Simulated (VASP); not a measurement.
Set up this calculation in VASP 6.6.1, as the native input.

| Quantity | Value |
| --- | --- |
| Task | relaxation of cell and atoms |
| Functional | PBE |
| Potentials or basis | VASP PAW PBE potentials, release 64 (Si, Ge_d) |
| Cutoff | 500 eV |
| k mesh | 5 × 5 × 8 |
| Occupations | gaussian, width 0.2 eV |
| Spin | no spin polarisation |
| Dipole correction | no |
| Further INCAR settings | ALGO = Normal; EDIFF = 1e-07; IBRION = 2; EDIFFG = -0.08; NSW = 36; ISIF = 3 |

The structure of Si2Ge lies in POSCAR:

```
Si2Ge
1.0
    4.6000000000      0.0000000000      0.0000000000
   -2.3000000000      3.9837168600      0.0000000000
    0.0000000000      0.0000000000      2.5600000000
Si Ge
2 1
Direct
    0.3333333300      0.6666666700      0.5000000000
    0.6666666700      0.3333333300      0.5000000000
    0.0000000000      0.0000000000      0.0000000000
```

These files were run (other wordings do the same):

INCAR

```
SYSTEM = Si2Ge
ALGO     = Normal         ! electronic algorithm
EDIFF    = 1E-7           ! SCF threshold, eV
EDIFFG   = -0.08          ! ionic threshold
ENCUT    = 500            ! plane-wave cutoff, eV
GGA      = PE             ! functional
GGA_COMPAT= .FALSE.      
IBRION   = 2              ! ionic algorithm
ISIF     = 3              ! what is computed and relaxed
ISMEAR   = 0              ! smearing method
LASPH    = .TRUE.         ! aspherical terms in the spheres
LCHARG   = .FALSE.        ! write CHGCAR
LREAL    = .FALSE.        ! projectors in reciprocal space
LWAVE    = .FALSE.        ! write WAVECAR
NELM     = 120            ! most SCF steps
NELMIN   = 4            
NSW      = 36             ! ionic steps
PREC     = Accurate       ! precision mode
SIGMA    = 0.2            ! smearing width, eV
```

KPOINTS

```
k-points
0
G
  5 5 8
  0 0 0
```

Potentials or basis: VASP PAW PBE potentials, release 64 (Si, Ge_d).

Launch:

```console
$ cat potpaw_PBE.64/Si/POTCAR potpaw_PBE.64/Ge_d/POTCAR > POTCAR
$ mpirun -np 1 vasp_std > vasp.out
```

Results of the run:

```yaml
Relaxed_volume: 16.01 Å³/atom
Relaxed_cell: a = 4.443 Å, b = 4.443 Å, c = 2.809 Å, α = 90.00°, β = 90.00°, γ = 120.00°
Space_group_after_relaxing_to_0.1_Å: P6/mmm (No. 191)
Energy_gained_by_relaxing: 46.1 meV/atom
Ionic_steps: 8
Pressure_after_relaxing: 0.3 GPa
Band_gap_on_the_k_mesh: zero (bands 11 and 12 overlap by 6.21 eV)
```

Run time: 100 s on 1 thread of Intel Xeon 8481C (shared host), peak memory 0.17 GiB.
